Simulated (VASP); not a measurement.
Ni, 4 atoms in the cell. The cell holds a slab with vacuum, 4 atoms: a = 2.489 Å, b = 2.489 Å, c = 19.097 Å, α = 90.00°, β = 90.00°, γ = 120.00°. 

* Program: VASP 6.6.1
* Task: single point
* Functional: PBE
* Potentials or basis: VASP PAW PBE potentials, release 64 (Ni)
* Cutoff: 600 eV
* k mesh: 8 × 8 × 1
* Occupations: fermi-dirac, width 0.1 eV
* Spin: no spin polarisation
* Hubbard terms: Ni d U = 3.0 eV
* Dipole correction: no
* Further INCAR settings: ALGO = Normal; EDIFF = 1e-06; NBANDS = 28

Potentials or basis: VASP PAW PBE potentials, release 64 (Ni).

The run is started by

```console
$ cat potpaw_PBE.64/Ni/POTCAR > POTCAR
$ mpirun -np 1 vasp_std > vasp.out
```

Hardware: 1 thread of Intel Xeon 8481C, on a shared host.

Question: How long does it take, and how much memory?

Answer: Wall time 54 s on 1 thread of Intel Xeon 8481C (shared host), peak memory 0.24 GiB. Counts: scf iterations 28, k points 10.
